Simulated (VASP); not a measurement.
Here is a VASP 6.6.1 calculation.

The input POSCAR:

```
GaAs
1.0
    0.0000000000      2.8897467974      2.7844347822
    2.8897467974      0.0000000000      2.7844347822
    2.8897467974      2.8897467974      0.0000000000
Ga As
1 1
Direct
    0.0000000000      0.0000000000      0.0000000000
    0.2500000000      0.2500000000      0.2500000000
```

The input INCAR.step1:

```
SYSTEM = GaAs
  PREC = Accurate
  ENCUT = 520
  ISMEAR = -1
  SIGMA = 0.02
  LREAL = .False.
  LASPH = .True.
  NELM = 150
  LNONCOLLINEAR = .True.
  MAGMOM = 0 0 0 0 0 0
  LSORBIT = .True.
  GGA_COMPAT = .False.
  NBANDS = 30
  GGA = PE
  ALGO = Normal
  EDIFF = 1E-4
  LWAVE = .True.
  LCHARG = .False.
```

Contents of INCAR.step2:

```
SYSTEM = GaAs
  PREC = Accurate
  ENCUT = 520
  EDIFF = 1E-6
  ISMEAR = -1
  SIGMA = 0.02
  LREAL = .False.
  LASPH = .True.
  NELM = 150
  ALGO = Normal
  ISIF = 2
  LWAVE = .False.
  LCHARG = .False.
  LNONCOLLINEAR = .True.
  MAGMOM = 0 0 0 0 0 0
  LORBIT = 11
  LSORBIT = .True.
  GGA_COMPAT = .False.
  LORBMOM = .True.
  METAGGA = R2SCAN
  LMIXTAU = .True.
  NBANDS = 30
  ISTART = 1
```

KPOINTS

```
Automatic mesh
0
Gamma
  8 8 8
  0 0 0
```

Potentials or basis: VASP PAW PBE potentials, release 64 (Ga_d, As).

Launch:

```sh
$ cat potpaw_PBE.64/Ga_d/POTCAR potpaw_PBE.64/As/POTCAR > POTCAR
$ cp INCAR.step1 INCAR
$ mpirun -np 1 vasp_ncl > vasp.out
$ cp INCAR.step2 INCAR
$ mpirun -np 1 vasp_ncl > vasp.out
```

**Question.** Predict the net moment.

**Answer.** 0.00 μB per cell.

**Question.** What does it give for the pressure?

**Answer.** -1.4 GPa.

Stress tensor (GPa, compression positive):
```
-2.21  0.00  0.00
 0.00 -2.21  0.00
 0.00  0.00  0.08
```

Caveat: the cell differs from its parent crystal (epitaxial xy strain +2.0%); the PAW data sets were made with another functional, which shifts forces and pressure a little.

Time and hardware: the r2SCAN single point with spin-orbit coupling behind this (2 atoms in its input) took 32 min of wall time on one MPI rank of virtual AMD Turin. The host was shared with other jobs, which can slow a run.
